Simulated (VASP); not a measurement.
# Co (Fm-3m) in VASP: further runs

Runs on Co. Level: PBE. Tasks: single point.

Everything below comes from runs of VASP 6.6.1. Logs are shortened: lines on timing, memory, paths and dates and some standing lists are left out, and cuts for length are marked.

### Step 1. The cell of the first run

Symmetry: Fm-3m, No. 225, cubic system. Conventional cell: a = 3.559 Å, b = 3.559 Å, c = 3.559 Å, α = 90.00°, β = 90.00°, γ = 90.00°. Co (site symmetry m-3m) has 12 Co at 2.52 Å within 3.3 Å.

This isn't the form of Co at room conditions, which is hcp.

### Step 2. Single point, PBE, collinear spin

File INCAR:

```
SYSTEM = Co
ALGO = Normal
EDIFF = 1E-7
ENCUT = 520
GGA = PE
ISIF = 2
ISMEAR = -1
ISPIN = 2
ISYM = 0
LASPH = .True.
LCHARG = .True.
LELF = .True.
LMAXMIX = 4
LORBIT = 11
LREAL = .False.
LVHAR = .True.
LWAVE = .False.
MAGMOM = 3 0
NBANDS = 20
NELM = 150
PREC = Accurate
SIGMA = 0.05
```

File KPOINTS:

```
k-points
0
Gamma
  14 8 11
  0 0 0
```

File POSCAR:

```
Co
1.0
    0.0000000000     -1.7795000000     -1.7795000000
   -3.5590000000     -1.7795000000     -1.7795000000
    0.0000000000      1.7795000000     -1.7795000000
Co
2
Direct
    0.0000000000      0.0000000000      0.0000000000
    0.0000000000      0.5000000000      0.5000000000
```

Potentials or basis: VASP PAW PBE potentials, release 64 (Co).

Started as:

```
$ cat potpaw_PBE.64/Co/POTCAR > POTCAR
$ mpirun -np 1 vasp_std > vasp.out
```

OUTCAR:

```text
SYSTEM = Co
   EDIFF = 1E-7
   ENCUT = 520
   GGA = PE
   ISIF = 2
   ISMEAR = -1
   ISPIN = 2
   ISYM = 0
   LASPH = .True.
   LORBIT = 11
   LREAL = .False.
   NELM = 150
   PREC = Accurate

 ion  position               nearest neighbor table
   1  0.000  0.000  0.000-   2 2.52   2 2.52   2 2.52   2 2.52   2 2.52   2 2.52   2 2.52   2 2.52

   2  0.000  0.500  0.500-   1 2.52   1 2.52   1 2.52   1 2.52   1 2.52   1 2.52   1 2.52   1 2.52

IMPORTANT INFORMATION: All symmetrisations will be switched off!
NOSYMM: (Re-)initialisation of all symmetry stuff for point group C_1.

----------------------------------------------------------------------------------------

                                     Primitive cell

  volume of cell :      22.5400

  direct lattice vectors                    reciprocal lattice vectors
     0.000000000 -1.779500000 -1.779500000     0.280977803 -0.280977803 -0.280977803
    -3.559000000 -1.779500000 -1.779500000    -0.280977803  0.000000000  0.000000000
     0.000000000  1.779500000 -1.779500000     0.000000000  0.280977803 -0.280977803

  length of vectors
     2.516593034  4.358866997  2.516593034     0.486667830  0.280977803  0.397362619

  position of ions in fractional coordinates (direct lattice)
     0.000000000  0.000000000  0.000000000
     0.000000000  0.500000000  0.500000000

  ion indices of the primitive-cell ions
   primitive index   ion index
                 1           1
                 2           2

----------------------------------------------------------------------------------------

 KPOINTS: k-points

Automatic generation of k-mesh.
 Grid dimensions read from file:
 generate k-points for:   14    8   11

 Generating k-lattice:

  Cartesian coordinates                     Fractional coordinates (reciprocal lattice)
     0.020069843 -0.020069843 -0.020069843     0.071428571  0.000000000  0.000000000
    -0.035122225  0.000000000  0.000000000     0.000000000  0.125000000  0.000000000
     0.000000000  0.025543437 -0.025543437     0.000000000  0.000000000  0.090909091

  Length of vectors
     0.034761988  0.035122225  0.036123874

  Shift w.r.t. Gamma in fractional coordinates (k-lattice)
     0.000000000  0.000000000  0.000000000

 -----------------------------------------------------------------------------
|                                                                             |
|           W    W    AA    RRRRR   N    N  II  N    N   GGGG   !!!           |
|           W    W   A  A   R    R  NN   N  II  NN   N  G    G  !!!           |
|           W    W  A    A  R    R  N N  N  II  N N  N  G       !!!           |
|           W WW W  AAAAAA  RRRRR   N  N N  II  N  N N  G  GGG   !            |
|           WW  WW  A    A  R   R   N   NN  II  N   NN  G    G                |
|           W    W  A    A  R    R  N    N  II  N    N   GGGG   !!!           |
|                                                                             |
|     Your reciprocal lattice and k-lattice belong to different lattice       |
|     classes:                                                                |
|                                                                             |
|        The reciprocal lattice is simple tetragonal,                         |
|        whereas your k-lattice is simple monoclinic.                         |
|                                                                             |
|     Results are often still useful ...                                      |
|                                                                             |
 -----------------------------------------------------------------------------

 WARNING: IBZKPT: internal override: KBLOWUP is changed to .FALSE.
      ... skipping the blow-up phase ...

 Subroutine IBZKPT returns following result:
 ===========================================

 Found    618 irreducible k-points:

 Following reciprocal coordinates:
            Coordinates               Weight
  0.000000  0.000000  0.000000      1.000000
  0.071429  0.000000  0.000000      2.000000
  0.142857  0.000000  0.000000      2.000000
  0.214286  0.000000  0.000000      2.000000
  0.285714  0.000000  0.000000      2.000000
  0.357143  0.000000  0.000000      2.000000
[... 16 lines left out ...]
  0.000000  0.250000  0.000000      2.000000
  0.071429  0.250000  0.000000      2.000000
 [... further k-points ...]
   k-points           NKPTS =    618   k-points in BZ     NKDIM =    618   number of bands    NBANDS=     20
   number of dos      NEDOS =    301   number of ions     NIONS =      2
   total plane-waves  NPLWV =  12800
   dimension x,y,z NGX =    20 NGY =   32 NGZ =   20
   dimension x,y,z NGXF=    40 NGYF=   64 NGZF=   40
   ions per type =               2
   NGX,Y,Z   is equivalent  to a cutoff of  13.21, 12.20, 13.21 a.u.
   NGXF,Y,Z  is equivalent  to a cutoff of  26.42, 24.41, 26.42 a.u.
 SYSTEM =  Co
   PREC   = accura    normal or accurate (medium, high low for compatibility)
   ISTART =      0    job   : 0-new  1-cont  2-samecut
   ICHARG =      2    charge: 1-file 2-atom 10-const
   ISPIN  =      2    spin polarized calculation?
   LNONCOLLINEAR =      F non collinear calculations
   LSORBIT =      F    spin-orbit coupling
   LASPH  =      T    aspherical Exc in radial PAW
   ENCUT  =  520.0 eV  38.22 Ry    6.18 a.u.   4.68  8.10  4.68*2*pi/ulx,y,z
   NELM   =    150;   NELMIN=  2; NELMDL= -5     # of ELM steps
   EDIFF  = 0.1E-06   stopping-criterion for ELM
   LREAL  =      F    real-space projection
   EDIFFG = 0.1E-05   stopping-criterion for IOM
   NSW    =      0    number of steps for IOM
   IBRION =     -1    ionic relax: 0-MD 1-quasi-New 2-CG
   NFREE  =      0    steps in history (QN), initial steepest desc. (CG)
   ISIF   =      2    stress and relaxation
   ISYM   =      0    0-nonsym 1-usesym 2-fastsym
   POTIM  = 0.5000    time-step for ionic-motion
   TEBEG  =    0.0;   TEEND  =   0.0 temperature during run
   PSTRESS=    0.0 pullay stress
   NELECT =      18.0000    total number of electrons
   NUPDOWN=      -1.0000    fix difference up-down
   EMIN   =  10.00;   EMAX   =-10.00  energy-range for DOS
   EFERMI =   0.00;   METHOD = LEGACY
   ISMEAR =    -1;   SIGMA  =   0.05  broadening in eV -4-tet -1-fermi 0-gaus
   EFERMI_NEDOS =   21; number of points for ismear=-14 and -15
   IALGO  =     38    algorithm
   IMIX   =      4    mixing-type and parameters
     AMIX     =   0.40;   BMIX     =  1.00
     AMIX_MAG =   1.60;   BMIX_MAG =  1.00
  volume/ion in A,a.u.               =      11.27        76.05
  Fermi-wavevector in a.u.,A,eV,Ry     =   1.518848  2.870207 31.387274  2.306900
  Thomas-Fermi vector in A             =   2.627914
   LORBIT       =     11    0 simple, 1 ext, 2 COOP (PROOUT), +10 PAW based schemes
   GGA     = PE    functional components
   LHFCALC =     F    Hartree Fock is set to
   AEXX    =    0.0000 exact exchange contribution
   IVDW    =     0    specifies the selected vdW correction
   LEPSILON=     F    determine dielectric tensor
   LRPA    =     F    only Hartree local field effects (RPA)
 spin polarized calculation
  energy-cutoff  :      520.00
  volume of cell :       22.54
 maximum number of plane-waves:       625
   NGX =  9   NGY = 17   NGZ =  9

 number of electron      17.9999998 magnetization       3.3238636

 Free energy of the ion-electron system (eV)
  ---------------------------------------------------
  ext. energy  EPLUGINS =         0.00000000
  ---------------------------------------------------
  free energy    TOTEN  =       -14.02929214 eV

  energy without entropy =      -14.00869294  energy(sigma->0) =      -14.01899254

 E-fermi :   9.8408     XC(G=0): -13.1830

 val. band max:        9.8393366032   @ k =  -0.2857  -0.3750   0.0909
 cond. band min:       9.8411398240   @ k =   0.2143   0.5000   0.2727
 fundamental gap:      0.0018032208
 Fermi energy:         9.8408311935

 spin component 1

 k-point     1 :       0.0000    0.0000    0.0000
  band No.  band energies     occupation
      1       1.0306      1.00000
      2       4.7187      1.00000
      3       5.3284      1.00000
      4       7.1539      1.00000
      5       7.1544      1.00000
      6       7.1573      1.00000
[... 12 lines left out ...]
     19      36.5959      0.00000
     20      36.5974      0.00000

 k-point     2 :       0.0714    0.0000    0.0000
  band No.  band energies     occupation
      1       1.2275      1.00000
      2       4.8007      1.00000
      3       5.3969      1.00000
      4       7.1041      1.00000
      5       7.1996      1.00000
      6       7.2009      1.00000
[... 498 lines left out ...]
 k-point    24 :       0.0714    0.2500    0.0000
  band No.  band energies     occupation
      1       1.5660      1.00000
      2       4.8520      1.00000
      3       5.5015      1.00000
      4       6.9920      1.00000
      5       7.2867      1.00000
      6       7.2881      1.00000
[... 12 lines left out ...]
     19      33.8423      0.00000
     20      34.4713      0.00000

 [... further k-points ...]

 spin component 2

 k-point     1 :       0.0000    0.0000    0.0000
  band No.  band energies     occupation
      1       1.0428      1.00000
      2       5.9362      1.00000
      3       6.6113      1.00000
      4       8.7477      1.00000
      5       8.7478      1.00000
      6       8.7505      1.00000
[... 12 lines left out ...]
     19      36.7598      0.00000
     20      36.7618      0.00000

 k-point     2 :       0.0714    0.0000    0.0000
  band No.  band energies     occupation
      1       1.2404      1.00000
      2       6.0099      1.00000
      3       6.6810      1.00000
      4       8.6810      1.00000
      5       8.7982      1.00000
      6       8.7989      1.00000
[... 498 lines left out ...]
 k-point    24 :       0.0714    0.2500    0.0000
  band No.  band energies     occupation
      1       1.5810      1.00000
      2       5.9529      1.00000
      3       6.8010      1.00000
      4       8.5445      1.00000
      5       8.8920      1.00000
      6       8.8961      1.00000
[... 12 lines left out ...]
     19      34.2696      0.00000
     20      34.7639      0.00000

 [... further k-points ...]

------------------------ aborting loop because EDIFF is reached ----------------------------------------

  FORCE on cell =-STRESS in cart. coord.  units (eV):
  Direction    XX          YY          ZZ          XY          YZ          ZX
  --------------------------------------------------------------------------------------
  -------------------------------------------------------------------------------------
  Total       -0.9770168     -0.9754387     -0.9754367     -0.0088868      0.0311825     -0.0088867
  in kB      -69.4478214    -69.3356527    -69.3355077     -0.6316847      2.2165019     -0.6316827
  external PRESSURE =     -69.3729939 kB  Pullay stress =       0.0000000 kB

 VOLUME and BASIS-vectors are now :
 -----------------------------------------------------------------------------
  energy-cutoff  :      520.00
  volume of cell :       22.54
      direct lattice vectors                 reciprocal lattice vectors
     0.000000000 -1.779500000 -1.779500000     0.280977803 -0.280977803 -0.280977803
    -3.559000000 -1.779500000 -1.779500000    -0.280977803  0.000000000  0.000000000
     0.000000000  1.779500000 -1.779500000     0.000000000  0.280977803 -0.280977803

 POSITION                                       TOTAL-FORCE (eV/Angst)
 -----------------------------------------------------------------------------------
      0.00000      0.00000      0.00000        -0.000000     -0.000000     -0.000000
     -1.77950      0.00000     -1.77950         0.000000      0.000000      0.000000
 -----------------------------------------------------------------------------------
    total drift:                                0.000000     -0.000000      0.000000

  FREE ENERGIE OF THE ION-ELECTRON SYSTEM (eV)
  ---------------------------------------------------
  free  energy   TOTEN  =       -14.0292921413 eV

  energy  without entropy=      -14.0086929448  energy(sigma->0) =      -14.01899254

 total charge

# of ion       s       p       d       tot
------------------------------------------
    1        0.474   0.492   7.233   8.200
    2        0.474   0.492   7.234   8.200
--------------------------------------------------
tot          0.949   0.984  14.467  16.400

 magnetization (x)

# of ion       s       p       d       tot
------------------------------------------
    1       -0.012  -0.047   1.745   1.686
    2       -0.012  -0.047   1.745   1.686
--------------------------------------------------
tot         -0.024  -0.095   3.490   3.371
```

Run time: 16 min. Hardware: 1 thread of Intel Xeon Platinum 8375C at 2.90GHz (Ice Lake), shared host; peak memory 0.46 GiB.

What came out:

- Free energy: -14.0293 eV
- Pressure: -6.9 GPa
- Net moment: 3.32 μB per cell
- Site moments: Co +1.69 μB
- Valence electrons inside the program's atomic spheres: Co 8.20

Levels at points of the mesh, in eV from the Fermi level:
Spin up:
| k point | band 8 | band 9 | band 10 | band 11 | band 12 | band 13 | band 14 | band 15 |
| --- | --- | --- | --- | --- | --- | --- | --- | --- |
| (0.00, 0.00, 0.00) | -1.72 | -0.98 | -0.61 | -0.61 | 2.43 | 9.17 | 14.49 | 14.49 |
| (0.50, 0.00, 0.00) | -0.87 | -0.87 | -0.87 | -0.28 | -0.28 | 5.78 | 5.78 | 21.28 |
| (0.00, 0.50, 0.00) | -1.80 | -1.80 | -1.80 | -1.36 | -1.36 | 18.89 | 18.89 | 18.89 |
| (0.50, 0.50, 0.00) | -2.17 | -1.59 | -1.59 | 0.87 | 0.87 | 11.42 | 11.42 | 12.74 |
Spin down:
| k point | band 6 | band 7 | band 8 | band 9 | band 10 | band 11 |
| --- | --- | --- | --- | --- | --- | --- |
| (0.00, 0.00, 0.00) | -1.09 | 0.30 | 0.30 | 1.13 | 1.22 | 1.23 |
| (0.50, 0.00, 0.00) | -1.09 | -0.33 | -0.33 | 1.06 | 1.07 | 1.07 |
| (0.00, 0.50, 0.00) | -0.58 | -0.13 | -0.13 | -0.13 | -0.13 | 0.70 |
| (0.50, 0.50, 0.00) | -1.61 | -0.26 | -0.26 | 0.13 | 0.13 | 2.36 |

Caveat: the cell stands under tension.

### Step 3. Single point, PBE, collinear spin, ferromagnetic start

File INCAR:

```
PREC = Accurate
ENCUT = 520
EDIFF = 1E-7
ISMEAR = -1
SIGMA = 0.05
LREAL = F
LASPH = T
NELM = 150
ALGO = Normal
ISIF = 2
LWAVE = F
LCHARG = F
ISPIN = 2
MAGMOM = 1.92 1.92
LORBIT = 11
LMAXMIX = 4
GGA = PE
NBANDS = 20
ISYM = 0
```

File KPOINTS:

```
Automatic mesh
0
Gamma
  14 8 11
```

POSCAR is that of step 2.

Potentials or basis: VASP PAW PBE potentials, release 64 (Co).

Started as:

```
$ cat potpaw_PBE.64/Co/POTCAR > POTCAR
$ mpirun -np 1 vasp_std > vasp.out
```

It took 6.3 min on 1 thread of Intel Xeon 8259CL, shared host; peak memory 0.47 GiB.

The run converged. Its results:

| Property | Result |
| --- | --- |
| Free energy | -14.0293 eV |
| Pressure | -6.9 GPa |
| Net moment | 3.32 μB per cell |
| Site moments | Co +1.69 μB |
| Valence electrons inside the program's atomic spheres | Co 8.20 |

Stress tensor (GPa, compression positive):
```
-6.93 -0.06 -0.06
-0.06 -6.92  0.22
-0.06  0.22 -6.92
```

Levels at points of the mesh, in eV from the Fermi level:
Spin up:
```
           k point  band 8  band 9  band 10  band 11  band 12  band 13  band 14  band 15
(0.00, 0.00, 0.00)   -1.72   -0.98    -0.61    -0.61     2.43     9.17    14.49    14.49
(0.50, 0.00, 0.00)   -0.87   -0.87    -0.87    -0.28    -0.28     5.78     5.78    21.28
(0.00, 0.50, 0.00)   -1.80   -1.80    -1.80    -1.36    -1.36    18.89    18.89    18.89
(0.50, 0.50, 0.00)   -2.17   -1.59    -1.59     0.87     0.87    11.42    11.42    12.74
```
Spin down:
```tsv
k point	band 6	band 7	band 8	band 9	band 10	band 11
(0.00, 0.00, 0.00)	-1.09	0.30	0.30	1.13	1.22	1.23
(0.50, 0.00, 0.00)	-1.09	-0.33	-0.33	1.07	1.07	1.07
(0.00, 0.50, 0.00)	-0.58	-0.13	-0.13	-0.13	-0.13	0.70
(0.50, 0.50, 0.00)	-1.61	-0.26	-0.26	0.13	0.13	2.36
```

Caveat: the cell stands under tension.
